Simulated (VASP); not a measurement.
# Al16BHN15 (a cell with a defect): single point with PBE

System: Al16BHN15 (a cell with a defect).

```
Al N B H
1.0
     6.25951    0.00000    0.00000
    -3.12976    5.42090    0.00000
     0.00000    0.00000   10.03481
Al N B H
16 15 1 1
Direct
  0.33532 0.16707 0.25033
  0.16276 0.33201 0.50071
  0.32516 0.16280 0.75493
  0.16606 0.33443 0.00424
  0.33695 0.67069 0.25014
  0.16649 0.83392 0.50328
  0.32778 0.66253 0.75295
  0.16838 0.83486 0.99662
  0.83153 0.16970 0.25072
  0.64766 0.31225 0.51591
  0.83420 0.16645 0.75608
  0.66503 0.33312 0.99785
  0.84360 0.67878 0.23192
  0.65634 0.84507 0.51058
  0.82915 0.66334 0.74839
  0.66486 0.83565 0.99776
  0.32415 0.16182 0.44110
  0.16872 0.33419 0.19366
  0.32901 0.16938 0.94182
  0.16430 0.33012 0.69064
  0.33133 0.66867 0.44147
  0.17928 0.83864 0.18357
  0.32993 0.66531 0.94030
  0.16649 0.83096 0.69371
  0.82629 0.17022 0.44243
  0.66879 0.33363 0.18549
  0.83488 0.17056 0.94233
  0.65902 0.32139 0.70139
  0.66771 0.83918 0.18547
  0.83141 0.66936 0.93986
  0.66316 0.83361 0.69697
  0.81936 0.65633 0.43609
  0.62977 0.51566 0.38187
```

```
Program             : VASP 6.6.1
Task                : single point
Functional          : PBE
Potentials or basis : VASP PAW PBE potentials, release 64 (Al, N, B, H)
Cutoff              : 520 eV
k mesh              : 1 × 1 × 1
Occupations         : fermi-dirac, width 0.01 eV
Spin                : collinear spin
Fixed moment        : 1 μB
```

* Pressure: 5.9 GPa
* Largest force: 1.176 eV/Å
* Net moment: 1.00 μB per cell
* Site moments: Al +0.00, -0.00, +0.02, +0.05 (each value once); N +0.00, -0.00, +0.08, +0.12, +0.01 (each value once); B +0.33; H -0.00 μB
* Valence electrons inside the program's atomic spheres: Al 0.77, 0.80, 0.79, 0.81, 0.83, 0.82 (each value once); N 3.88, 3.87, 3.89, 3.86, 3.90 (each value once); B 2.18; H 0.66

Forces on the atoms (eV/Å):
```
Al   0.215 -0.068 -0.654
Al  -0.053  0.064 -0.327
Al   0.207 -0.071 -0.390
Al  -0.129  0.032 -0.522
Al   0.037 -0.010 -0.550
Al   0.158  0.297 -0.464
Al   0.189  0.054 -0.390
Al  -0.040  0.141 -0.333
Al   0.043  0.000 -0.641
Al  -0.311 -0.260 -0.367
Al   0.018 -0.183 -0.371
Al  -0.113 -0.025 -0.357
Al   0.299 -0.303 -0.371
Al  -0.339 -0.068 -0.151
Al   0.070 -0.026 -0.346
Al  -0.169  0.120 -0.438
N    0.372 -0.404  1.040
N   -0.198  0.058  0.733
N    0.096 -0.109  0.393
N   -0.188  0.130  0.231
N    0.269  0.171  0.525
N   -0.164  0.148  0.311
N    0.177 -0.133  0.414
N   -0.288  0.047  0.341
N    0.369  0.058  0.528
N   -0.186  0.111  0.291
N    0.254 -0.068  0.437
N   -0.190  0.107  0.475
N   -0.151  0.100  0.422
N    0.196 -0.113  0.420
N   -0.273  0.181  0.525
B   -0.599 -0.607 -0.614
H    0.421  0.629  0.199
```

Stress tensor (GPa, compression positive):
```
 8.52  0.14 -1.26
 0.14  9.27 -0.96
-1.26 -0.96 -0.03
```

Wall time 2.4 min on 1 thread of Intel Xeon 8481C (shared host), peak memory 0.58 GiB.

Caveat: the k points lie up to 1.16 Å⁻¹ apart, too coarse for converged energies, forces and pressures; the total moment is fixed, so each spin has its own Fermi level and the state may be an excited one.
